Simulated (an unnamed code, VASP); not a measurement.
CdSe: VASP beside the unnamed code

INCAR

```
PREC = Accurate
ENCUT = 450
EDIFF = 1E-7
ISMEAR = 0
SIGMA = 0.02
LREAL = F
LASPH = T
NELM = 120
ALGO = Normal
ISIF = 2
LWAVE = F
LCHARG = F
GGA = PS
IBRION = 2
NSW = 60
EDIFFG = -0.002
GGA_COMPAT = F
NELMIN = 4
```

KPOINTS

```
regular mesh
0
Gamma
  9 9 4
```

The input POSCAR:

```
CdSe
1.0
    4.3157840191      0.0000000000      0.0000000000
   -2.1578920096      3.7375785978      0.0000000000
    0.0000000000      0.0000000000      6.9511811796
Cd Se
2 2
Direct
    0.3333333333      0.6666666667     -0.0013133367
    0.6666666667      0.3333333333      0.4986866633
    0.3333333333      0.6666666667      0.3773133367
    0.6666666667      0.3333333333      0.8773133367
```

Input for the unnamed code:

```yaml
crystal:
  lattice:
    - [4.3157840168, 0.0, 0.0]
    - [-2.1578920084, 3.7375785958, 0.0]
    - [0.0, 0.0, 6.9511811813]
  atoms:
    - { symbol: Cd, position: [0.3333333333, 0.6666666667, -0.0013133366] }
    - { symbol: Cd, position: [0.6666666667, 0.3333333333, 0.4986866634] }
    - { symbol: Se, position: [0.3333333333, 0.6666666667, 0.3773133366] }
    - { symbol: Se, position: [0.6666666667, 0.3333333333, 0.8773133366] }
basis:
  ecutwfc: 600.0
kpoints:
  mp_grid: { grid: [9, 9, 4] }
hamiltonian:
  xc: pbesol
  pseudopotentials: { kind: paw, paw: { folder: soft_1 } }
scf:
  occupations: { method: gaussian, width: 0.02 }
output:
  forces: true
  stress: true
  eigenvalues: true
relax:
  adjacent_minimum: "off"
  f_tol: 0.002
  max_steps: 40
```

Change from the starting cell: strained cell.

Alike in both runs: task relaxation of the atoms; functional PBEsol; k mesh 9 × 9 × 4; occupations gaussian, width 0.02 eV; no spin polarisation.

```csv
,VASP,unnamed code
version,VASP 6.6.1,unnamed code
potentials or method,"VASP PAW PBE potentials, release 64 (Cd, Se)","scalar-relativistic, plane waves, PAW"
plane-wave cutoff (eV),450,600
valence electrons in the cell,36,72
```

|  | VASP | unnamed code | unnamed code less VASP |
| --- | --- | --- | --- |
| gap on the k mesh at the Fermi level, each at its own relaxed structure (eV) | 0.57 | 0.57 | -0.002 |

VASP's potentials were made for PBE, not for PBEsol, and the unnamed code warns of the same on its side. VASP's potentials hold 36 valence electrons a cell and the unnamed code's 72, so a difference there can come from the potentials and not from the codes. The unnamed code's warnings: stress scf threshold loose.

Noted on VASP's run: the relaxation stopped at its first step, so nothing moved.

How long it took:

|  | VASP | unnamed code |
| --- | --- | --- |
| wall time | not given | 14 s |
| run on | 1 core | 4 threads |
| processor | Intel Xeon 8259CL | Arm Neoverse V1 |
| launch command | `mpirun -np 1 vasp_std > vasp.out` | `dft run input.yaml --threads 4 --pin off --max-ram 10240MiB --backend cpu --events-out ev --progress --plain --runs-dir out` |

Each time is that of a single run on a shared host, so it is rough. The unnamed code's time covers its whole relaxation, of 2 steps. The unnamed code was a development build. These times show the scale of the cost.
